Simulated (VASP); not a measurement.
# Zn2SnN2 (P6/mmm) in VASP: single point with PBE

Aim: the single point of Zn2SnN2 with PBE.

Everything below comes from runs of VASP 6.6.1. Logs are shortened: lines on timing, memory, paths and dates and some standing lists are left out, and cuts for length are marked.

## Step 1: The cell of the first run

The structure is hexagonal, space group P6/mmm (No. 191). Conventional cell: a = 4.555 Å, b = 4.555 Å, c = 4.152 Å, α = 90.00°, β = 90.00°, γ = 120.00°. Zn (site symmetry -6m2) has 2 N at 2.08 Å and 3 Zn at 2.63 Å and 3 Sn at 2.63 Å within 2.7 Å. Sn (site symmetry 6/mmm) has 6 Zn at 2.63 Å and 12 N at 3.35 Å within 3.5 Å. Within 2.7 Å of N (site symmetry -6m2) lie 2 Zn at 2.08 Å and 3 N at 2.63 Å.

## Step 2: Single point, PBE

Input file INCAR:

```
ALGO = Normal
EDIFF = 1E-6
ENCUT = 520
GGA = PE
ISIF = 2
ISMEAR = 0
LASPH = True
LCHARG = False
LREAL = False
LWAVE = False
NBANDS = 32
NELM = 100
PREC = Accurate
SIGMA = 0.1
```

Input file KPOINTS:

```
k-points
0
Gamma
  6 6 4
```

Input file POSCAR:

```
Zn2SnN2
1.0
    4.5553906000      0.0000000000      0.0000000000
   -2.2776953000      3.9450839800      0.0000000000
    0.0000000000      0.0000000000      4.1517045600
Zn Sn N
2 1 2
Direct
    0.3333333300      0.6666666700      0.0000000000
    0.6666666700      0.3333333300      0.0000000000
    0.0000000000      0.0000000000      0.0000000000
    0.3333333300      0.6666666700      0.5000000000
    0.6666666700      0.3333333300      0.5000000000
```

Potentials or basis: VASP PAW PBE potentials, release 64 (Zn, Sn_d, N).

Command:

```console
> cat potpaw_PBE.64/Zn/POTCAR potpaw_PBE.64/Sn_d/POTCAR potpaw_PBE.64/N/POTCAR > POTCAR
> mpirun -np 1 vasp_std > vasp.out
```

OUTCAR:

```text
EDIFF = 1E-6
   ENCUT = 520
   GGA = PE
   ISIF = 2
   ISMEAR = 0
   LASPH = True
   LREAL = False
   NELM = 100
   PREC = Accurate

 ion  position               nearest neighbor table
   1  0.333  0.667  0.000-   4 2.08   4 2.08   2 2.63   3 2.63   2 2.63   3 2.63   3 2.63   2 2.63

   2  0.667  0.333  0.000-   5 2.08   5 2.08   1 2.63   3 2.63   1 2.63   3 2.63   3 2.63   1 2.63

   3  0.000  0.000  0.000-   1 2.63   2 2.63   1 2.63   2 2.63   2 2.63   1 2.63
   4  0.333  0.667  0.500-   1 2.08   1 2.08
   5  0.667  0.333  0.500-   2 2.08   2 2.08

  LATTYP: Found a hexagonal cell.
 ALAT       =     4.5553906000
 C/A-ratio  =     0.9113827824

  Lattice vectors:

 A1 = (   4.5553906000,   0.0000000000,   0.0000000000)
 A2 = (  -2.2776953000,   3.9450839800,   0.0000000000)
 A3 = (   0.0000000000,   0.0000000000,   4.1517045600)

Analysis of symmetry for initial positions (statically):
=====================================================================
 Subroutine PRICEL returns:
 Original cell was already a primitive cell.

 Routine SETGRP: Setting up the symmetry group for a
 hexagonal supercell.

 Subroutine GETGRP returns: Found 24 space group operations
 (whereof 24 operations were pure point group operations)
 out of a pool of 24 trial point group operations.

The static configuration has the point symmetry D_6h.

Analysis of symmetry for dynamics (positions and initial velocities):
=====================================================================
 Subroutine PRICEL returns:
 Original cell was already a primitive cell.

 Routine SETGRP: Setting up the symmetry group for a
 hexagonal supercell.

 Subroutine GETGRP returns: Found 24 space group operations
 (whereof 24 operations were pure point group operations)
 out of a pool of 24 trial point group operations.

The dynamic configuration has the point symmetry D_6h.

 Subroutine INISYM returns: Found 24 space group operations
 (whereof 24 operations are pure point group operations),
 and found     1 'primitive' translations

----------------------------------------------------------------------------------------

                                     Primitive cell

  volume of cell :      74.6119

  direct lattice vectors                    reciprocal lattice vectors
[... 87 lines left out ...]
   ENCUT  =  520.0 eV  38.22 Ry    6.18 a.u.   8.47  8.47  7.72*2*pi/ulx,y,z
   NELM   =    100;   NELMIN=  2; NELMDL= -5     # of ELM steps
   EDIFF  = 0.1E-05   stopping-criterion for ELM
   LREAL  =      F    real-space projection
   EDIFFG = 0.1E-04   stopping-criterion for IOM
   NSW    =      0    number of steps for IOM
   IBRION =     -1    ionic relax: 0-MD 1-quasi-New 2-CG
   NFREE  =      0    steps in history (QN), initial steepest desc. (CG)
   ISIF   =      2    stress and relaxation
   ISYM   =      2    0-nonsym 1-usesym 2-fastsym
   POTIM  = 0.5000    time-step for ionic-motion
   TEBEG  =    0.0;   TEEND  =   0.0 temperature during run
   PSTRESS=    0.0 pullay stress
   NELECT =      48.0000    total number of electrons
   NUPDOWN=      -1.0000    fix difference up-down
   EMIN   =  10.00;   EMAX   =-10.00  energy-range for DOS
   EFERMI =   0.00;   METHOD = LEGACY
   ISMEAR =     0;   SIGMA  =   0.10  broadening in eV -4-tet -1-fermi 0-gaus
   EFERMI_NEDOS =   21; number of points for ismear=-14 and -15
   IALGO  =     38    algorithm
   IMIX   =      4    mixing-type and parameters
     AMIX     =   0.40;   BMIX     =  1.00
     AMIX_MAG =   1.60;   BMIX_MAG =  1.00
  volume/ion in A,a.u.               =      14.92       100.70
  Fermi-wavevector in a.u.,A,eV,Ry     =   1.413250  2.670656 27.174602  1.997277
  Thomas-Fermi vector in A             =   2.534915
   LORBIT       =      0    0 simple, 1 ext, 2 COOP (PROOUT), +10 PAW based schemes
   GGA     = PE    functional components
   LHFCALC =     F    Hartree Fock is set to
   AEXX    =    0.0000 exact exchange contribution
   IVDW    =     0    specifies the selected vdW correction
   LEPSILON=     F    determine dielectric tensor
   LRPA    =     F    only Hartree local field effects (RPA)
 non-spin polarized calculation
 Gauss-broadening in eV      SIGMA  =   0.10
  energy-cutoff  :      520.00
  volume of cell :       74.61
 maximum number of plane-waves:      2085
 NGX is ok and might be reduce to    36
   NGX = 17   NGY = 17   NGZ = 15

 number of electron      47.9999983 magnetization

 Free energy of the ion-electron system (eV)
  ---------------------------------------------------
  ext. energy  EPLUGINS =         0.00000000
  ---------------------------------------------------
  free energy    TOTEN  =       -15.06659521 eV

  energy without entropy =      -15.03917677  energy(sigma->0) =      -15.05288599

 E-fermi :   4.4256     XC(G=0): -10.9652

 val. band max:        4.4172551396   @ k =   0.3333   0.1667   0.2500
 cond. band min:       4.4644390891   @ k =   0.5000   0.0000   0.0000
 fundamental gap:      0.0471839495
 Fermi energy:         4.4255606462

 k-point     1 :       0.0000    0.0000    0.0000
  band No.  band energies     occupation
      1     -17.2932      2.00000
      2     -17.1893      2.00000
      3     -17.1893      2.00000
      4     -17.1504      2.00000
      5     -17.1504      2.00000
      6     -10.0930      2.00000
[... 724 lines left out ...]
     31      12.3396      0.00000
     32      12.3396      0.00000

------------------------ aborting loop because EDIFF is reached ----------------------------------------

  FORCE on cell =-STRESS in cart. coord.  units (eV):
  Direction    XX          YY          ZZ          XY          YZ          ZX
  --------------------------------------------------------------------------------------
  -------------------------------------------------------------------------------------
  Total        6.1768821      6.1768821     -7.0966953      0.0000000      0.0000000      0.0000000
  in kB      132.6391035    132.6391032   -152.3906876      0.0000000      0.0000000      0.0000000
  external PRESSURE =      37.6291730 kB  Pullay stress =       0.0000000 kB

 VOLUME and BASIS-vectors are now :
 -----------------------------------------------------------------------------
  energy-cutoff  :      520.00
  volume of cell :       74.61
      direct lattice vectors                 reciprocal lattice vectors
     4.555390600  0.000000000  0.000000000     0.219520144  0.126740014  0.000000000
    -2.277695300  3.945083980  0.000000000     0.000000000  0.253480029  0.000000000
     0.000000000  0.000000000  4.151704560     0.000000000  0.000000000  0.240864923

 POSITION                                       TOTAL-FORCE (eV/Angst)
 -----------------------------------------------------------------------------------
     -0.00000      2.63006      0.00000        -0.000000      0.000000     -0.000000
      2.27770      1.31503      0.00000         0.000000     -0.000000      0.000000
      0.00000      0.00000      0.00000         0.000000      0.000000     -0.000000
     -0.00000      2.63006      2.07585         0.000000      0.000000      0.000000
      2.27770      1.31503      2.07585        -0.000000      0.000000     -0.000000
 -----------------------------------------------------------------------------------
    total drift:                                0.000000      0.000000     -0.000000

  FREE ENERGIE OF THE ION-ELECTRON SYSTEM (eV)
  ---------------------------------------------------
  free  energy   TOTEN  =       -15.0665952119 eV

  energy  without entropy=      -15.0391767673  energy(sigma->0) =      -15.05288599
```

OSZICAR:

```text
N       E                     dE             d eps       ncg     rms          rms(c)
DAV:   1     0.407721027879E+03    0.40772E+03   -0.22989E+04  1368   0.224E+03
DAV:   2     0.372607974433E+02   -0.37046E+03   -0.35225E+03  1376   0.499E+02
DAV:   3    -0.158897699030E+02   -0.53151E+02   -0.50247E+02  1528   0.166E+02
DAV:   4    -0.183120850399E+02   -0.24223E+01   -0.23868E+01  1496   0.362E+01
DAV:   5    -0.183687623536E+02   -0.56677E-01   -0.56654E-01  1808   0.556E+00    0.127E+01
DAV:   6    -0.183455568575E+02    0.23205E-01   -0.23143E+01  2000   0.843E+01    0.156E+01
DAV:   7    -0.152138133549E+02    0.31317E+01   -0.52542E+00  1800   0.279E+01    0.670E+00
DAV:   8    -0.151860519133E+02    0.27761E-01   -0.23253E+00  1848   0.135E+01    0.250E+00
DAV:   9    -0.150650189332E+02    0.12103E+00   -0.42436E-01  1752   0.668E+00    0.607E-01
DAV:  10    -0.150692215339E+02   -0.42026E-02   -0.31696E-02  1480   0.121E+00    0.499E-01
DAV:  11    -0.150665426047E+02    0.26789E-02   -0.72205E-03  1904   0.121E+00    0.143E-01
DAV:  12    -0.150666498525E+02   -0.10725E-03   -0.13242E-03  1520   0.278E-01    0.566E-02
DAV:  13    -0.150665949528E+02    0.54900E-04   -0.13117E-04  1776   0.112E-01    0.146E-02
DAV:  14    -0.150665959776E+02   -0.10247E-05   -0.22563E-05  1568   0.517E-02    0.765E-03
DAV:  15    -0.150665952119E+02    0.76565E-06   -0.16824E-06  1032   0.170E-02
   1 F= -.15066595E+02 E0= -.15052886E+02  d E =-.274184E-01
```

stdout:

```text
POSCAR found type information on POSCAR ZnSnN
 POSCAR found :  3 types and       5 ions
 scaLAPACK will be used
 LDA part: xc-table for (Slater+PW92), standard interpolation
 POSCAR, INCAR and KPOINTS ok, starting setup
 FFT: planning ... GRIDC
 FFT: planning ... GRID_SOFT
 FFT: planning ... GRID
 WAVECAR not read
 entering main loop
```

Wall time 31 s (1 thread of Intel Xeon 6975P-C (Granite Rapids), shared host); peak memory 0.21 GiB.

Results:

| Item | Value |
| --- | --- |
| Free energy | -15.0666 eV |
| Pressure | 3.8 GPa |
| Band gap on the k mesh | zero (band 24 reaches 5.40 eV, above the bottom of band 25 at 3.93 eV) |

Levels at points of the mesh, in eV from the Fermi level:
| k point | band 22 | band 23 | band 24 | band 25 | band 26 | band 27 |
| --- | --- | --- | --- | --- | --- | --- |
| (0.00, 0.00, 0.00) | -2.03 | -1.18 | -1.18 | 1.21 | 2.18 | 2.18 |
| (0.50, 0.00, 0.00) | -2.78 | -1.16 | 0.04 | 0.26 | 0.60 | 1.18 |
| (0.00, 0.00, 0.50) | -1.45 | -0.06 | 0.10 | 0.10 | 0.65 | 0.65 |
| (0.50, 0.00, 0.50) | -2.33 | -2.23 | 0.05 | 0.86 | 1.64 | 1.92 |

Caveat: the k points lie up to 0.38 Å⁻¹ apart; spin-orbit coupling is left out, which moves the levels of the heavy elements.
